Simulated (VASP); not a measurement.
# ZrO2 in VASP: single point with PBE

Aim: the single point of ZrO2 with PBE.

Program: VASP 6.6.1. These are calculated values, not measurements. Logs are shortened: lines on timing, memory, paths and dates and some standing lists are left out, and cuts for length are marked.

### Step 1. The cell of the first run

The cell holds a slab with vacuum, 27 atoms: a = 6.266 Å, b = 6.266 Å, c = 25.991 Å, α = 90.00°, β = 90.00°, γ = 120.00°.

### Step 2. Single point, PBE

The input, INCAR:

```
SYSTEM = ZrO2
PREC = Accurate
ENCUT = 520
EDIFF = 1E-6
ISMEAR = 0
SIGMA = 0.05
LREAL = .False.
LASPH = .True.
NELM = 120
ALGO = Normal
ISIF = 2
LWAVE = .False.
LCHARG = .False.
LDIPOL = .True.
IDIPOL = 3
DIPOL = 0.5 0.5 0.379
GGA = PE
NBANDS = 127
GGA_COMPAT = .False.
NELMDL = -8
```

The input, KPOINTS:

```
regular mesh
0
Gamma
  6 6 1
  0 0 0
```

The input, POSCAR:

```
ZrO2
1.0
    0.0000000292      6.2656420363      0.0000000000
   -5.4262051890     -3.1328209929      0.0000000000
    0.0000000000      0.0000000000     25.9905933032
O Zr
18 9
Direct
    0.6667984947      0.3332933131      0.2366172239
    0.3331614851      0.6665348387      0.2366172239
    0.0000400202      0.0001718482      0.2366172239
    0.3333333333      0.0000000000      0.2954327604
    1.0000000000      0.3333333333      0.2954865260
    0.6666666667      0.6666666667      0.2954148814
    0.6665920658     -0.0001016612      0.3503456231
    0.3334349945      0.3333603936      0.3503456231
   -0.0000270603      0.6667412676      0.3503456231
    0.3332322942      0.6665935777      0.4076896276
    0.0000279502      0.0001010391      0.4076896276
    0.6667397556      0.3333053831      0.4076896276
    0.6666666667      0.6666666667      0.4625641365
    0.3333333333      0.0000000000      0.4625803743
    0.0000000000      0.3333333333      0.4626271808
    0.3334584475      0.3333663285      0.5214208412
   -0.0000329952      0.6667587856      0.5214208412
    0.6665745477     -0.0001251142      0.5214208412
    0.3332322816      0.3333081720      0.2671231217
    0.0000251613      0.6665907762      0.2671231217
    0.6667425571      0.0001010518      0.2671231217
    0.3333333333      0.0000000000      0.3790063918
    0.0000000000      0.3333333333      0.3790579671
    0.6666666667      0.6666666667      0.3789870665
    0.3334071832      0.6667205194      0.4909129270
   -0.0000199971     -0.0000738498      0.4909129270
    0.6666128139      0.3333533305      0.4909129270
```

Potentials or basis: VASP PAW PBE potentials, release 64 (O, Zr_sv).

Started as:

```
> cat potpaw_PBE.64/O/POTCAR potpaw_PBE.64/Zr_sv/POTCAR > POTCAR
> mpirun -np 1 vasp_std > vasp.out
```

OUTCAR:

```text
SYSTEM = ZrO2
   PREC = Accurate
   ENCUT = 520
   EDIFF = 1E-6
   ISMEAR = 0
   LREAL = .False.
   LASPH = .True.
   NELM = 120
   ISIF = 2
   GGA = PE
   NELMDL = -8

 ion  position               nearest neighbor table
   1  0.667  0.333  0.237-  21 2.23  20 2.23  19 2.24
   2  0.333  0.667  0.237-  20 2.23  19 2.23  21 2.24
   3  0.000  0.000  0.237-  19 2.23  21 2.23  20 2.24
   4  0.333  0.000  0.295-  22 2.17  19 2.21  20 2.21  21 2.21
   5  0.000  0.333  0.295-  23 2.17  21 2.21  20 2.21  19 2.21
   6  0.667  0.667  0.295-  24 2.17  20 2.21  19 2.21  21 2.21
   7  0.667  1.000  0.350-  21 2.16  24 2.22  22 2.22  23 2.22
   8  0.333  0.333  0.350-  19 2.16  24 2.22  22 2.22  23 2.22
   9  1.000  0.667  0.350-  20 2.16  24 2.22  22 2.22  23 2.22
  10  0.333  0.667  0.408-  25 2.16  23 2.22  22 2.22  24 2.22
  11  0.000  0.000  0.408-  26 2.16  23 2.22  22 2.22  24 2.22
  12  0.667  0.333  0.408-  27 2.16  23 2.22  22 2.22  24 2.22
  13  0.667  0.667  0.463-  24 2.17  27 2.21  26 2.21  25 2.21
  14  0.333  0.000  0.463-  22 2.17  26 2.21  27 2.21  25 2.21
  15  0.000  0.333  0.463-  23 2.17  26 2.21  25 2.21  27 2.21
  16  0.333  0.333  0.521-  27 2.23  25 2.23  26 2.23
  17  1.000  0.667  0.521-  26 2.23  27 2.23  25 2.23
[... 5 lines left out ...]
  21  0.667  0.000  0.267-   7 2.16   5 2.21   4 2.21   6 2.21   1 2.23   3 2.23   2 2.24  24 3.58
                            22 3.58  23 3.58  20 3.62  19 3.62  19 3.62  20 3.62  19 3.62  20 3.62
  22  0.333  0.000  0.379-   4 2.17  14 2.17   9 2.22   8 2.22   7 2.22  11 2.22  12 2.22  10 2.22
                            19 3.58  20 3.58  21 3.58  26 3.58  27 3.58  25 3.58  24 3.62  24 3.62
  23  0.000  0.333  0.379-  15 2.17   5 2.17  10 2.22  11 2.22  12 2.22   7 2.22   8 2.22   9 2.22
                            26 3.58  25 3.58  27 3.58  21 3.58  20 3.58  19 3.58  22 3.62  22 3.62
  24  0.667  0.667  0.379-   6 2.17  13 2.17   7 2.22   9 2.22   8 2.22  11 2.22  10 2.22  12 2.22
                            20 3.58  19 3.58  21 3.58  27 3.58  26 3.58  25 3.58  22 3.62  22 3.62
  25  0.333  0.667  0.491-  10 2.16  13 2.21  14 2.21  15 2.21  18 2.23  16 2.23  17 2.23  23 3.58
                            22 3.58  24 3.58  27 3.62  26 3.62  27 3.62  26 3.62  26 3.62  27 3.62
  26  1.000  1.000  0.491-  11 2.16  13 2.21  14 2.21  15 2.21  17 2.23  18 2.23  16 2.23  23 3.58
                            22 3.58  24 3.58  27 3.62  25 3.62  27 3.62  25 3.62  25 3.62  27 3.62
  27  0.667  0.333  0.491-  12 2.16  13 2.21  14 2.21  15 2.21  16 2.23  17 2.23  18 2.23  23 3.58
                            22 3.58  24 3.58  25 3.62  26 3.62  26 3.62  25 3.62  25 3.62  26 3.62

  LATTYP: Found a hexagonal cell.
 ALAT       =     6.2656420363
 C/A-ratio  =     4.1481133382

  Lattice vectors:

 A1 = (   0.0000000292,   6.2656420363,   0.0000000000)
 A2 = (  -5.4262051890,  -3.1328209929,   0.0000000000)
 A3 = (   0.0000000000,   0.0000000000,  25.9905933032)

Analysis of symmetry for initial positions (statically):
=====================================================================
 Subroutine PRICEL returns:
 Original cell was already a primitive cell.

 Routine SETGRP: Setting up the symmetry group for a
 hexagonal supercell.

 Subroutine GETGRP returns: Found  3 space group operations
 (whereof  1 operations were pure point group operations)
 out of a pool of 24 trial point group operations.

The static configuration has the point symmetry C_1 .
 The point group associated with its full space group is C_3 .

Analysis of symmetry for dynamics (positions and initial velocities):
=====================================================================
 Subroutine PRICEL returns:
 Original cell was already a primitive cell.

 Routine SETGRP: Setting up the symmetry group for a
 hexagonal supercell.

 Subroutine GETGRP returns: Found  3 space group operations
 (whereof  1 operations were pure point group operations)
 out of a pool of 24 trial point group operations.

The dynamic configuration has the point symmetry C_1 .
 The point group associated with its full space group is C_3 .

 Subroutine INISYM returns: Found  3 space group operations
 (whereof  1 operations are pure point group operations),
 and found     1 'primitive' translations

----------------------------------------------------------------------------------------

                                     Primitive cell

  volume of cell :     883.6453

  direct lattice vectors                    reciprocal lattice vectors
     0.000000029  6.265642036  0.000000000    -0.092145428  0.159600564  0.000000000
    -5.426205189 -3.132820993  0.000000000    -0.184290857  0.000000001  0.000000000
     0.000000000  0.000000000 25.990593303     0.000000000  0.000000000  0.038475459

  length of vectors
     6.265642036  6.265642036 25.990593303     0.184290857  0.184290857  0.038475459

  position of ions in fractional coordinates (direct lattice)
     0.666798495  0.333293313  0.236617224
     0.333161485  0.666534839  0.236617224
     0.000040020  0.000171848  0.236617224
     0.333333333  0.000000000  0.295432760
     0.000000000  0.333333333  0.295486526
     0.666666667  0.666666667  0.295414881
[... 19 lines left out ...]
     0.999980003  0.999926150  0.490912927
     0.666612814  0.333353331  0.490912927

  ion indices of the primitive-cell ions
   primitive index   ion index
                 1           1
                 2           2
                 3           3
                 4           4
                 5           5
                 6           6
[... 19 lines left out ...]
                26          26
                27          27

----------------------------------------------------------------------------------------

 KPOINTS: regular mesh

Automatic generation of k-mesh.
 Grid dimensions read from file:
 generate k-points for:    6    6    1

 Generating k-lattice:

  Cartesian coordinates                     Fractional coordinates (reciprocal lattice)
    -0.015357571  0.026600094  0.000000000     0.166666667  0.000000000  0.000000000
    -0.030715143  0.000000000  0.000000000     0.000000000  0.166666667  0.000000000
     0.000000000  0.000000000  0.038475459     0.000000000  0.000000000  1.000000000

  Length of vectors
     0.030715143  0.030715143  0.038475459

  Shift w.r.t. Gamma in fractional coordinates (k-lattice)
     0.000000000  0.000000000  0.000000000

 Subroutine IBZKPT returns following result:
 ===========================================

 Found      8 irreducible k-points:

 Following reciprocal coordinates:
            Coordinates               Weight
  0.000000  0.000000  0.000000      1.000000
  0.166667  0.000000  0.000000      6.000000
  0.333333  0.000000  0.000000      6.000000
  0.500000  0.000000  0.000000      3.000000
  0.166667  0.166667  0.000000      6.000000
  0.333333  0.166667  0.000000      6.000000
 -0.333333  0.500000  0.000000      6.000000
  0.333333  0.333333  0.000000      2.000000
   k-points           NKPTS =      8   k-points in BZ     NKDIM =      8   number of bands    NBANDS=    127
   number of dos      NEDOS =    301   number of ions     NIONS =     27
   total plane-waves  NPLWV = 451584
   dimension x,y,z NGX =    48 NGY =   48 NGZ =  196
   dimension x,y,z NGXF=    96 NGYF=   96 NGZF=  392
   ions per type =              18   9
   NGX,Y,Z   is equivalent  to a cutoff of  12.74, 12.74, 12.54 a.u.
   NGXF,Y,Z  is equivalent  to a cutoff of  25.47, 25.47, 25.07 a.u.
 SYSTEM =  ZrO2
   PREC   = accura    normal or accurate (medium, high low for compatibility)
   ISTART =      0    job   : 0-new  1-cont  2-samecut
   ICHARG =      2    charge: 1-file 2-atom 10-const
   ISPIN  =      1    spin polarized calculation?
   LNONCOLLINEAR =      F non collinear calculations
   LSORBIT =      F    spin-orbit coupling
   LASPH  =      T    aspherical Exc in radial PAW
   ENCUT  =  520.0 eV  38.22 Ry    6.18 a.u.  11.65 11.65 48.33*2*pi/ulx,y,z
   NELM   =    120;   NELMIN=  2; NELMDL= -8     # of ELM steps
   EDIFF  = 0.1E-05   stopping-criterion for ELM
   LREAL  =      F    real-space projection
   EDIFFG = 0.1E-04   stopping-criterion for IOM
   NSW    =      0    number of steps for IOM
   IBRION =     -1    ionic relax: 0-MD 1-quasi-New 2-CG
   NFREE  =      0    steps in history (QN), initial steepest desc. (CG)
   ISIF   =      2    stress and relaxation
   ISYM   =      2    0-nonsym 1-usesym 2-fastsym
   POTIM  = 0.5000    time-step for ionic-motion
   TEBEG  =    0.0;   TEEND  =   0.0 temperature during run
   PSTRESS=    0.0 pullay stress
   NELECT =     216.0000    total number of electrons
   NUPDOWN=      -1.0000    fix difference up-down
   EMIN   =  10.00;   EMAX   =-10.00  energy-range for DOS
   EFERMI =   0.00;   METHOD = LEGACY
   ISMEAR =     0;   SIGMA  =   0.05  broadening in eV -4-tet -1-fermi 0-gaus
   EFERMI_NEDOS =   21; number of points for ismear=-14 and -15
   IALGO  =     38    algorithm
   IMIX   =      4    mixing-type and parameters
     AMIX     =   0.40;   BMIX     =  1.00
     AMIX_MAG =   1.60;   BMIX_MAG =  1.00
  volume/ion in A,a.u.               =      32.73       220.86
  Fermi-wavevector in a.u.,A,eV,Ry     =   1.023607  1.934338 14.255805  1.047772
  Thomas-Fermi vector in A             =   2.157350
   LORBIT       =      0    0 simple, 1 ext, 2 COOP (PROOUT), +10 PAW based schemes
   GGA     = PE    functional components
   LHFCALC =     F    Hartree Fock is set to
   AEXX    =    0.0000 exact exchange contribution
   IVDW    =     0    specifies the selected vdW correction
   LEPSILON=     F    determine dielectric tensor
   LRPA    =     F    only Hartree local field effects (RPA)
 non-spin polarized calculation
 Gauss-broadening in eV      SIGMA  =   0.05
  energy-cutoff  :      520.00
  volume of cell :      883.65
 maximum number of plane-waves:     23828
 NGX is ok and might be reduce to    48
   NGX = 23   NGY = 23   NGZ = 97

 dipolmoment           0.000000      0.000000     -0.000002 electrons x Angstroem

 number of electron     215.9999932 magnetization

 dipolmoment           0.000000      0.000000      0.000080 electrons x Angstroem

 Free energy of the ion-electron system (eV)
  ---------------------------------------------------
  ext. energy  EPLUGINS =         0.00000000
  ---------------------------------------------------
  free energy    TOTEN  =      -253.59859180 eV

  energy without entropy =     -253.59859180  energy(sigma->0) =     -253.59859180

 E-fermi :  -1.9437     XC(G=0):  -4.5568

 val. band max:       -2.1717991233   @ k =   0.3333   0.0000   0.0000
 cond. band min:       1.4150679037   @ k =   0.0000   0.0000   0.0000
 fundamental gap:      3.5868670270
 Fermi energy:        -1.9436804611

 k-point     1 :       0.0000    0.0000    0.0000
  band No.  band energies     occupation
      1     -50.2759      2.00000
      2     -50.2398      2.00000
      3     -50.2398      2.00000
      4     -50.1856      2.00000
      5     -50.1821      2.00000
      6     -50.1550      2.00000
[... 973 lines left out ...]
    119       2.1283      0.00000
    120       2.1284      0.00000
 [bands above 120 left out]

------------------------ aborting loop because EDIFF is reached ----------------------------------------

 vacuum level on the upper side and lower side of the slab       (xc-potential included)        -0.104        -0.106

  FORCE on cell =-STRESS in cart. coord.  units (eV):
  Direction    XX          YY          ZZ          XY          YZ          ZX
  --------------------------------------------------------------------------------------
  -------------------------------------------------------------------------------------
  Total      -21.1106563    -21.1106563      0.3955993     -0.0000000      0.0000000     -0.0000000
  in kB      -38.2766863    -38.2766863      0.7172790     -0.0000000      0.0000000     -0.0000000
  external PRESSURE =     -25.2786979 kB  Pullay stress =       0.0000000 kB

 VOLUME and BASIS-vectors are now :
 -----------------------------------------------------------------------------
  energy-cutoff  :      520.00
  volume of cell :      883.65
      direct lattice vectors                 reciprocal lattice vectors
     0.000000029  6.265642036  0.000000000    -0.092145428  0.159600564  0.000000000
    -5.426205189 -3.132820993  0.000000000    -0.184290857  0.000000001  0.000000000
     0.000000000  0.000000000 25.990593303     0.000000000  0.000000000  0.038475459

 POSITION                                       TOTAL-FORCE (eV/Angst)
 -----------------------------------------------------------------------------------
     -1.80852      3.13377      6.14982        -0.000129     -0.000926     -0.010963
     -3.61675     -0.00066      6.14982        -0.000737      0.000574     -0.010963
     -0.00093     -0.00029      6.14982         0.000866      0.000351     -0.010963
      0.00000      2.08855      7.67847        -0.000000     -0.000000      0.000010
     -1.80874     -1.04427      7.67987        -0.000000     -0.000000     -0.001106
     -3.61747      2.08855      7.67801        -0.000000     -0.000000      0.000352
[... 19 lines left out ...]
     -5.42580      3.13293     12.75912        -0.000368     -0.000089      0.038331
     -1.80884      3.13242     12.75912         0.000107      0.000364      0.038331
 -----------------------------------------------------------------------------------
    total drift:                                0.000004      0.000007     -0.000444

  FREE ENERGIE OF THE ION-ELECTRON SYSTEM (eV)
  ---------------------------------------------------
  free  energy   TOTEN  =      -253.5985917979 eV

  energy  without entropy=     -253.5985917979  energy(sigma->0) =     -253.59859180

 vacuum level on the upper side and lower side of the slab         4.601         4.599
```

Wall time 75 min (1 thread of Intel Xeon 8259CL, shared host); peak memory 1.2 GiB.

What came out:

```
Free energy            : -253.5986 eV
Largest force          : 0.038 eV/Å
Band gap on the k mesh : 3.59 eV
```

Forces on the atoms (eV/Å):
```
O    0.000 -0.001 -0.011
O   -0.001  0.001 -0.011
O    0.001  0.000 -0.011
O    0.000  0.000  0.000
O    0.000  0.000 -0.001
O    0.000  0.000  0.000
O   -0.001  0.000  0.005
O    0.000 -0.001  0.005
O    0.001  0.001  0.005
O    0.000  0.001 -0.005
O    0.001  0.000 -0.005
O    0.000 -0.001 -0.005
O    0.000  0.000  0.001
O    0.000  0.000  0.001
O    0.000  0.000  0.000
O    0.000  0.000  0.010
O    0.000  0.000  0.010
O    0.000  0.000  0.010
Zr   0.000  0.001 -0.038
Zr  -0.001 -0.001 -0.038
Zr   0.001  0.000 -0.038
Zr   0.000  0.000  0.000
Zr   0.000  0.000  0.000
Zr   0.000  0.000  0.001
Zr   0.000  0.000  0.038
Zr   0.000  0.000  0.038
Zr   0.000  0.000  0.038
```
